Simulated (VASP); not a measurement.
A run of VASP 6.6.1 is set up as follows.

The input POSCAR:

```
ZrH
1.0
    3.3648609449      0.0000000000      0.0000000000
    0.0000000000      3.3648609449      0.0000000000
    0.0000000000      0.0000000000      5.0908851339
Zr H
2 2
Direct
    0.0000000000      0.5000000000      0.0000000000
    0.5000000000      0.0000000000      0.5000000000
    0.0000000000      0.0000000000      0.7500000000
    0.0000000000      0.0000000000      0.2500000000
```

The input INCAR.step1:

```
PREC = Accurate
ENCUT = 520
ISMEAR = 0
SIGMA = 0.1
LREAL = F
LASPH = T
NELM = 100
NBANDS = 21
GGA = PE
ALGO = Normal
EDIFF = 1E-4
LWAVE = T
LCHARG = F
```

INCAR.step2

```
PREC = Accurate
ENCUT = 520
EDIFF = 1E-6
ISMEAR = 0
SIGMA = 0.1
LREAL = F
LASPH = T
NELM = 100
ALGO = Normal
ISIF = 2
LWAVE = F
LCHARG = F
METAGGA = R2SCAN
LMIXTAU = T
NBANDS = 21
ISTART = 1
```

KPOINTS

```
Automatic mesh
0
Gamma
  14 14 8
```

Potentials or basis: VASP PAW PBE potentials, release 64 (Zr_sv, H).

Launch:

```bash
$ cat potpaw_PBE.64/Zr_sv/POTCAR potpaw_PBE.64/H/POTCAR > POTCAR
$ cp INCAR.step1 INCAR
$ mpirun -np 1 vasp_std > vasp.out
$ cp INCAR.step2 INCAR
$ mpirun -np 1 vasp_std > vasp.out
```

**Question.** What does it give for the pressure?

**Answer.** -9.5 GPa.

**Question.** What does it give for the band gap on the k mesh?

**Answer.** Zero (bands 13 and 14 overlap by 1.05 eV).

Caveat: the cell stands under tension; the PAW data sets were made with another functional, which shifts forces and pressure a little.

Run time: the r2SCAN single point behind this (4 atoms in its input) needed 6.1 min on one MPI rank of Intel Xeon 6975P-C (Granite Rapids). The host was shared with other jobs.
